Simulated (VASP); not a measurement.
# WS2 in VASP: single point with PBEsol+D3(BJ)

Aim: the single point of WS2 with PBEsol+D3(BJ).

Program: VASP 6.6.1. These are calculated values, not measurements. Logs are shortened: lines on timing, memory, paths and dates and some standing lists are left out, and cuts for length are marked.

**1. The cell of the first run**

The cell holds a sheet with vacuum, 3 atoms: a = 3.124 Å, b = 3.124 Å, c = 30.080 Å, α = 90.00°, β = 90.00°, γ = 120.00°.

**2. Single point, PBEsol+D3(BJ)**

INCAR

```
PREC = Accurate ; ENCUT = 400
EDIFF = 1E-6 ; ISMEAR = 0
SIGMA = 0.03 ; LREAL = F
LASPH = T ; NELM = 120
ALGO = Normal ; ISIF = 2
LWAVE = F ; LCHARG = T
LDIPOL = T ; IDIPOL = 3
DIPOL = 0.5 0.5 0.285 ; GGA = PS
IVDW = 12 ; LELF = T
LVHAR = T ; LVACPOTAV = T
NBANDS = 20 ; GGA_COMPAT = F
NELMDL = -8
```

KPOINTS

```
Automatic mesh
0
Gamma
  12 12 1
```

POSCAR

```
WS2
1.0
    3.1238469720      0.0000000000      0.0000000000
   -1.5619234860      2.7053308353      0.0000000000
    0.0000000000      0.0000000000     30.0800000023
S W
2 1
Direct
    0.6666666667      0.3333333333      0.2326289469
    0.6666666667      0.3333333333      0.3371848828
    0.3333333333      0.6666666667      0.2849069149
```

Potentials or basis: VASP PAW PBE potentials, release 64 (S, W_sv).

On the command line:

```sh
cat potpaw_PBE.64/S/POTCAR potpaw_PBE.64/W_sv/POTCAR > POTCAR
mpirun -np 1 vasp_std > vasp.out
```

OUTCAR:

```text
PREC = Accurate
   ENCUT = 400
   EDIFF = 1E-6
   ISMEAR = 0
   LREAL = F
   LASPH = T
   NELM = 120
   ISIF = 2
   GGA = PS
   IVDW = 12
   NELMDL = -8
 IVDW          = 12

 ion  position               nearest neighbor table
   1  0.667  0.333  0.233-   3 2.39   3 2.39   3 2.39
   2  0.667  0.333  0.337-   3 2.39   3 2.39   3 2.39
   3  0.333  0.667  0.285-   2 2.39   2 2.39   2 2.39   1 2.39   1 2.39   1 2.39

  LATTYP: Found a hexagonal cell.
 ALAT       =     3.1238469720
 C/A-ratio  =     9.6291528593

  Lattice vectors:

 A1 = (   3.1238469720,   0.0000000000,   0.0000000000)
 A2 = (  -1.5619234860,   2.7053308353,   0.0000000000)
 A3 = (   0.0000000000,   0.0000000000,  30.0800000023)

Analysis of symmetry for initial positions (statically):
=====================================================================
 Subroutine PRICEL returns:
 Original cell was already a primitive cell.

 Routine SETGRP: Setting up the symmetry group for a
 hexagonal supercell.

 Subroutine GETGRP returns: Found 12 space group operations
 (whereof  6 operations were pure point group operations)
 out of a pool of 24 trial point group operations.

The static configuration has the point symmetry C_3v.
 The point group associated with its full space group is D_3h.

Analysis of symmetry for dynamics (positions and initial velocities):
=====================================================================
 Subroutine PRICEL returns:
 Original cell was already a primitive cell.

 Routine SETGRP: Setting up the symmetry group for a
 hexagonal supercell.

 Subroutine GETGRP returns: Found 12 space group operations
 (whereof  6 operations were pure point group operations)
 out of a pool of 24 trial point group operations.

The dynamic configuration has the point symmetry C_3v.
 The point group associated with its full space group is D_3h.

 Subroutine INISYM returns: Found 12 space group operations
 (whereof  6 operations are pure point group operations),
 and found     1 'primitive' translations

----------------------------------------------------------------------------------------

                                     Primitive cell

  volume of cell :     254.2073

  direct lattice vectors                    reciprocal lattice vectors
[... 83 lines left out ...]
   EDIFF  = 0.1E-05   stopping-criterion for ELM
   LREAL  =      F    real-space projection
   EDIFFG = 0.1E-04   stopping-criterion for IOM
   NSW    =      0    number of steps for IOM
   IBRION =     -1    ionic relax: 0-MD 1-quasi-New 2-CG
   NFREE  =      0    steps in history (QN), initial steepest desc. (CG)
   ISIF   =      2    stress and relaxation
   ISYM   =      2    0-nonsym 1-usesym 2-fastsym
   POTIM  = 0.5000    time-step for ionic-motion
   TEBEG  =    0.0;   TEEND  =   0.0 temperature during run
   PSTRESS=    0.0 pullay stress
   NELECT =      26.0000    total number of electrons
   NUPDOWN=      -1.0000    fix difference up-down
   EMIN   =  10.00;   EMAX   =-10.00  energy-range for DOS
   EFERMI =   0.00;   METHOD = LEGACY
   ISMEAR =     0;   SIGMA  =   0.03  broadening in eV -4-tet -1-fermi 0-gaus
   EFERMI_NEDOS =   21; number of points for ismear=-14 and -15
   IALGO  =     38    algorithm
   IMIX   =      4    mixing-type and parameters
     AMIX     =   0.40;   BMIX     =  1.00
     AMIX_MAG =   1.60;   BMIX_MAG =  1.00
  volume/ion in A,a.u.               =      84.74       571.83
  Fermi-wavevector in a.u.,A,eV,Ry     =   0.765602  1.446779  7.975015  0.586147
  Thomas-Fermi vector in A             =   1.865759
   LORBIT       =      0    0 simple, 1 ext, 2 COOP (PROOUT), +10 PAW based schemes
   GGA     = PS    functional components
   LHFCALC =     F    Hartree Fock is set to
   AEXX    =    0.0000 exact exchange contribution
   IVDW    =    12    specifies the selected vdW correction
   LEPSILON=     F    determine dielectric tensor
   LRPA    =     F    only Hartree local field effects (RPA)
 non-spin polarized calculation
 Gauss-broadening in eV      SIGMA  =   0.03
  energy-cutoff  :      400.00
  volume of cell :      254.21
 maximum number of plane-waves:      4653
   NGX = 11   NGY = 11   NGZ = 99

 dipolmoment           0.000000      0.000000     -0.000026 electrons x Angstroem

 number of electron      26.0000005 magnetization

 dipolmoment           0.000000      0.000000      0.000005 electrons x Angstroem

 Free energy of the ion-electron system (eV)
  ---------------------------------------------------
  ext. energy  EPLUGINS =         0.00000000
  ---------------------------------------------------
  free energy    TOTEN  =       -25.24178960 eV

  energy without entropy =      -25.24178960  energy(sigma->0) =      -25.24178960

 E-fermi :  -2.8903     XC(G=0):  -2.6364

 val. band max:       -3.0787399131   @ k =   0.3333   0.3333   0.0000
 cond. band min:      -1.0882199309   @ k =   0.1667   0.1667   0.0000
 fundamental gap:      1.9905199821
 Fermi energy:        -2.8903485192

 k-point     1 :       0.0000    0.0000    0.0000
  band No.  band energies     occupation
      1     -76.9577      2.00000
      2     -41.2547      2.00000
      3     -41.0333      2.00000
      4     -41.0333      2.00000
      5     -18.0491      2.00000
      6     -16.3553      2.00000
[... 426 lines left out ...]
     19       4.1870      0.00000
     20       6.3030      0.00000

------------------------ aborting loop because EDIFF is reached ----------------------------------------

 Edisp (eV)   -0.75641

 E8    (eV) :    -0.5100

  FORCE on cell =-STRESS in cart. coord.  units (eV):
  Direction    XX          YY          ZZ          XY          YZ          ZX
  --------------------------------------------------------------------------------------
  -------------------------------------------------------------------------------------
  Total       0.03180     0.03180     0.03601    -0.00000     0.00000     0.00000
  in kB       0.20045     0.20045     0.22696    -0.00000     0.00000     0.00000
  external pressure =        0.21 kB  Pullay stress =        0.00 kB

 VOLUME and BASIS-vectors are now :
 -----------------------------------------------------------------------------
  energy-cutoff  :      400.00
  volume of cell :      254.21
      direct lattice vectors                 reciprocal lattice vectors
     3.123846972  0.000000000  0.000000000     0.320118114  0.184820279  0.000000000
    -1.561923486  2.705330835  0.000000000     0.000000000  0.369640558  0.000000000
     0.000000000  0.000000000 30.080000002     0.000000000  0.000000000  0.033244681

 POSITION                                       TOTAL-FORCE (eV/Angst)
 -----------------------------------------------------------------------------------
      1.56192      0.90178      6.99748        -0.000000     -0.000000     -0.020050
      1.56192      0.90178     10.14252         0.000000      0.000000      0.020050
     -0.00000      1.80355      8.57000         0.000000      0.000000     -0.000000
 -----------------------------------------------------------------------------------
    total drift:                                0.000001     -0.000000      0.000219

  FREE ENERGIE OF THE ION-ELECTRON SYSTEM (eV)
  ---------------------------------------------------
  free  energy   TOTEN  =       -25.9981988937 eV

  energy  without entropy=      -25.9981988937  energy(sigma->0) =      -25.99819889

 vacuum level on the upper side and lower side of the slab         2.600         2.600
```

Wall time 2.1 min (1 thread of Intel Xeon 8481C, shared host); peak memory 0.28 GiB.

Results:

```
Free energy                : -25.9982 eV
Largest force              : 0.020 eV/Å
Band gap on the k mesh     : 1.99 eV (least direct gap 2.04 eV)
Dispersion energy per atom : -0.252 eV
```

Forces on the atoms (eV/Å):
```
S    0.000  0.000 -0.020
S    0.000  0.000  0.020
W    0.000  0.000  0.000
```

Caveat: the PAW data sets were made with another functional, which shifts forces and pressure a little; spin-orbit coupling is left out, which moves the levels of the heavy elements.
